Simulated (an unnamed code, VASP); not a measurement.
Cu in VASP and in the unnamed code

```
CELL_PARAMETERS angstrom
1.21846 -3.97638 0.00000
1.21846 3.97638 0.00000
0.00000 0.00000 2.57452
ATOMIC_POSITIONS crystal
Cu 0.13387 0.86613 0.25000
Cu 0.86613 0.13387 0.75000
```

Change from the starting cell: strain +0.000 along x and y, +0.040 along z, atoms carried along.

Alike in both runs: task single point; functional PBEsol; k mesh 20 × 20 × 20; occupations gaussian, width 0.15 eV; no spin polarisation.

```csv
,VASP,unnamed code
version,VASP 6.6.1,unnamed code
potentials or method,"VASP PAW PBE potentials, release 64 (Cu)","scalar-relativistic, plane waves, PAW"
plane-wave cutoff (eV),520,420
valence electrons in the cell,22,38
```

The unnamed code gave:

| Quantity | Value |
| --- | --- |
| gap on the k mesh at the Fermi level (eV) | none |
| pressure (GPa) | -6.6 |
| traceless stress, the component that is largest in VASP (GPa) | -3.79 |
| rms of the force components (eV/Å) | 0.027 |

Question: What did VASP give for the same quantities?

Answer: gap on the k mesh at the Fermi level (eV): none; pressure (GPa): -5.8; traceless stress, the component that is largest in VASP (GPa): -3.73; rms of the force components (eV/Å): 0.024.

VASP's potentials were made for PBE, not for PBEsol. Atom by atom the forces differ by 0.003 eV/Å (rms over components). A gap of «none» marks a metal or a gap that the smearing closes. VASP's potentials hold 22 valence electrons a cell and the unnamed code's 38, so a difference there can come from the potentials and not from the codes.

Run times:

- unnamed code: 36 s of wall time on 1 thread of an Intel Xeon at 2.7 GHz, started by `dft run input.yaml --threads 1 --pin off --max-ram 2560MiB --backend cpu --events-out ev --progress --plain --runs-dir out`.

Each run was timed once on a shared host, so it is rough. A run may also have computed things that aren't shown. The unnamed code was a development build. These times show the scale of the cost.
